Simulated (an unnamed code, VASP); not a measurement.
## Two plane-wave programs on BeTe

```
Be Te
1.0
     0.01340    2.82788    2.82788
     2.82788    0.01340    2.82788
     2.82788    2.82788    0.01340
Be Te
1 1
Direct
  0.00026 0.00026 0.00026
  0.24974 0.24974 0.24974
```

Change from the starting cell: epitaxial_111 strain -0.5%.

Alike in both runs: task single point; functional HSE06; k mesh 6 × 6 × 6; no spin polarisation.

|  | VASP | unnamed code |
| --- | --- | --- |
| version | VASP 6.6.1 | unnamed code |
| potentials or method | VASP PAW PBE potentials, release 64 (Be, Te) | plane waves, PAW |
| plane-wave cutoff (eV) | 520 | 420 |
| occupations | gaussian, width 0.01 eV | fixed |
| valence electrons in the cell | 8 | 18 |

|  | VASP | unnamed code | unnamed code less VASP |
| --- | --- | --- | --- |
| gap on the k mesh at the Fermi level (eV) | 2.63 | 2.65 | +0.023 |
| pressure (GPa) | -0.5 | -0.4 | +0.12 |
| traceless stress, the component that is largest in VASP (GPa) | -0.25 | -0.25 | -0.001 |

VASP's potentials hold 8 valence electrons a cell and the unnamed code's 18, so a difference there can come from the potentials and not from the codes. The unnamed code's warnings: stress exchange threshold loose, stress scf threshold loose.

Spin-orbit coupling is off throughout.

Time and hardware:

|  | VASP | unnamed code |
| --- | --- | --- |
| wall time | not given | 124 s |
| run on | 1 core | 2 threads |
| processor | Intel Xeon Platinum 8488C (Sapphire Rapids) | Intel Xeon Platinum 8175M (Skylake/Cascade Lake) |
| launch command | `mpirun -np 1 vasp_std > vasp.out` | `dft run input.yaml --threads 2 --pin off --max-ram 2211MiB --backend cpu --events-out ev --progress --plain --runs-dir out` |

Each run was timed once on a host shared with other jobs, which can slow it. A time includes anything else that the run computed. The unnamed code was a development build.
